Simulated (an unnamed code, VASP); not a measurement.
## C: VASP beside the unnamed code

File POSCAR:

```
C
1.0
    2.5221000000      0.0000000000      0.0000000000
   -1.2610500000      2.1842026709      0.0000000000
    0.0000000000      0.0000000000      8.2371000000
C
8
Direct
    0.6666666667      0.3333333333      0.8437500000
    0.3333333333      0.6666666667      0.3437500000
    0.6666666667      0.3333333333      0.6562500000
    0.3333333333      0.6666666667      0.1562500000
    0.0000000000      0.0000000000      0.9062500000
    0.0000000000      0.0000000000      0.4062500000
    0.0000000000      0.0000000000      0.5937500000
    0.0000000000      0.0000000000      0.0937500000
```

Contents of INCAR.step1:

```
ALGO = Normal
EDIFF = 1E-5
ENCUT = 520
GGA = PE
ISIF = 2
ISMEAR = -1
KPAR = 2
LASPH = T
LCHARG = F
LREAL = F
LWAVE = T
NBANDS = 26
NELM = 100
PREC = Accurate
SIGMA = 0.05
```

The input INCAR.step2:

```
AEXX = 0.25
ALGO = Normal
EDIFF = 1E-6
ENCUT = 520
GGA = PE
ISIF = 2
ISMEAR = -1
ISTART = 1
KPAR = 2
LASPH = T
LCHARG = F
LHFCALC = T
LREAL = F
LWAVE = F
NBANDS = 26
NELM = 100
PREC = Accurate
PRECFOCK = Fast
SIGMA = 0.05
```

File KPOINTS:

```
k-points
0
Gamma
  8 8 2
```

input

```
crystal:
  lattice:
    - [2.5221, 0.0, 0.0]
    - [-1.26105, 2.1842026709, 0.0]
    - [0.0, 0.0, 8.2371]
  atoms:
    - { symbol: C, position: [0.6666666667, 0.3333333333, 0.84375] }
    - { symbol: C, position: [0.3333333333, 0.6666666667, 0.34375] }
    - { symbol: C, position: [0.6666666667, 0.3333333333, 0.65625] }
    - { symbol: C, position: [0.3333333333, 0.6666666667, 0.15625] }
    - { symbol: C, position: [0.0, 0.0, 0.90625] }
    - { symbol: C, position: [0.0, 0.0, 0.40625] }
    - { symbol: C, position: [0.0, 0.0, 0.59375] }
    - { symbol: C, position: [0.0, 0.0, 0.09375] }
hamiltonian:
  xc: pbe0
  pseudopotentials: { kind: paw }
kpoints:
  mp_grid: { grid: [8, 8, 2] }
  band_path:
    path:
      - [[0.0, 0.0, 0.0], [0.5, 0.0, 0.0], [0.3333333333, 0.3333333333, 0.0], [0.0, 0.0, 0.0], [0.0, 0.0, 0.5], [0.5, 0.0, 0.5], [0.3333333333, 0.3333333333, 0.5], [0.0, 0.0, 0.5]]
      - [[0.5, 0.0, 0.5], [0.5, 0.0, 0.0]]
      - [[0.3333333333, 0.3333333333, 0.0], [0.3333333333, 0.3333333333, 0.5]]
    npoints: 4
scf:
  occupations: { method: fermi_dirac, width: 0.05 }
  n_extra_bands: 20
output:
  forces: true
  stress: true
  eigenvalues: true
  fatbands: false
```

Alike in both runs: functional PBE0; k mesh 8 × 8 × 2; occupations fermi-dirac, width 0.05 eV; no spin polarisation.

```csv
,VASP,unnamed code
version,VASP 6.6.1,unnamed code
potentials or method,"VASP PAW PBE potentials, release 64 (C)",unnamed-code PAW
plane-wave cutoff (eV),520,420
valence electrons in the cell,32,32
task,single point,band structure
```

|  | VASP | unnamed code | unnamed code less VASP |
| --- | --- | --- | --- |
| gap on the k mesh at the Fermi level (eV) | 6.36 | 6.36 | -0.003 |
| least direct gap on the mesh (eV) | 7.29 | 7.28 | -0.005 |
| pressure (GPa) | -7.0 | -7.8 | -0.78 |
| traceless stress, the component that is largest in VASP (GPa) | 8.36 | 8.34 | -0.021 |
| rms of the force components (eV/Å) | 0.190 | 0.190 | -0.0003 |

Atom by atom the forces differ by 0.001 eV/Å (rms over components).

How long it took:

- unnamed code: 38 s of wall time on 1 NVIDIA H100 GPU, with 2 threads of an AMD EPYC 7R13 (Zen 3).

Each time is that of a single run on a shared host, so it is rough. A run may also have computed things that aren't shown. The unnamed code was a development build. These times show the scale of the cost.
